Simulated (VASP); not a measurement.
Write the native input for VASP 6.6.1 that does the following.

- Task: single point
- Functional: LDA
- Potentials or basis: VASP PAW LDA potentials, release 64 (Se, Sn_d)
- Cutoff: 400 eV
- k mesh: 12 × 12 × 1
- Occupations: gaussian, width 0.03 eV
- Spin: no spin polarisation
- Dipole correction: yes
- Further INCAR settings: ALGO = Normal; EDIFF = 1e-06; NBANDS = 20; NELMDL = -8

The structure of SnSe2 lies in POSCAR:

```
SnSe2
1.0
    3.7689984851      0.0000000000      0.0000000000
   -1.8844992426      3.2640484349      0.0000000000
    0.0000000000      0.0000000000     30.1599999976
Se Sn
2 1
Direct
    0.3333333333      0.6666666667      0.2324904470
    0.6666666667      0.3333333333      0.3371382003
    0.0000000000      0.0000000000      0.2848143236
```

One way to write it, as run:

INCAR

```
SYSTEM = SnSe2
PREC = Accurate
ENCUT = 400
EDIFF = 1E-6
ISMEAR = 0
SIGMA = 0.03
LREAL = .FALSE.
LASPH = .TRUE.
NELM = 120
ALGO = Normal
ISIF = 2
LWAVE = .FALSE.
LCHARG = .FALSE.
LDIPOL = .TRUE.
IDIPOL = 3
DIPOL = 0.5 0.5 0.285
NBANDS = 20
GGA_COMPAT = .FALSE.
NELMDL = -8
```

KPOINTS

```
regular mesh
0
G
  12 12 1
  0 0 0
```

Potentials or basis: VASP PAW LDA potentials, release 64 (Se, Sn_d).

Command:

```console
$ cat potpaw_LDA.64/Se/POTCAR potpaw_LDA.64/Sn_d/POTCAR > POTCAR
$ mpirun -np 1 vasp_std > vasp.out
```

It gave:

The largest force is 0.035 eV/Å and the band gap on the k mesh is 0.71 eV (least direct gap 1.08 eV).

Caveat: semilocal functionals underestimate gaps, and a narrow one can read as zero; spin-orbit coupling is left out, which moves the levels of the heavy elements.

It took 3.8 min on 1 thread of Intel Xeon 8481C (shared host), peak memory 0.34 GiB.
